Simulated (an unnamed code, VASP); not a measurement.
## One calculation of Os, two programs

```
Os
1.0
     3.12585    1.80471    5.33083
    -3.12585    1.80471    5.33083
     0.00000   -3.60942    5.33083
Os
12
Direct
  0.01019 0.65361 0.01019
  0.01019 0.01019 0.65361
  0.65361 0.01019 0.01019
  0.98981 0.34639 0.98981
  0.34639 0.98981 0.98981
  0.98981 0.98981 0.34639
  0.22118 0.63060 0.22118
  0.22118 0.22118 0.63060
  0.63060 0.22118 0.22118
  0.77882 0.36940 0.77882
  0.36940 0.77882 0.77882
  0.77882 0.77882 0.36940
```

Alike in both runs: task relaxation of cell and atoms; functional PBEsol; k mesh 3 × 3 × 3; occupations gaussian, width 0.1 eV; no spin polarisation.

|  | VASP | unnamed code |
| --- | --- | --- |
| version | VASP 6.6.1 | unnamed code |
| potentials or method | VASP PAW PBE potentials, release 64 (Os), cutoff 600 eV | scalar-relativistic, plane waves, PAW |
| valence electrons in the cell | 96 | 192 |

The unnamed code gave:

```
gap on the k mesh at the Fermi level, each at its own relaxed structure (eV) : none
relaxed volume (Å³/atom)                                                     : 19.33
relaxed cell length with the largest relative difference (Å)                 : 7.046
```

Problem. Which values does VASP return?

Solution. gap on the k mesh at the Fermi level, each at its own relaxed structure (eV): none; relaxed volume (Å³/atom): 19.30; relaxed cell length with the largest relative difference (Å): 7.033.

VASP's potentials were made for PBE, not for PBEsol. A gap of «none» marks a metal or a gap that the smearing closes. VASP's potentials hold 96 valence electrons a cell and the unnamed code's 192, so a difference there can come from the potentials and not from the codes.

The k mesh is coarse, so the values compare programs but aren't converged. Neither program's run includes spin-orbit coupling. Noted on VASP's run: the volume moved by over 15 %.
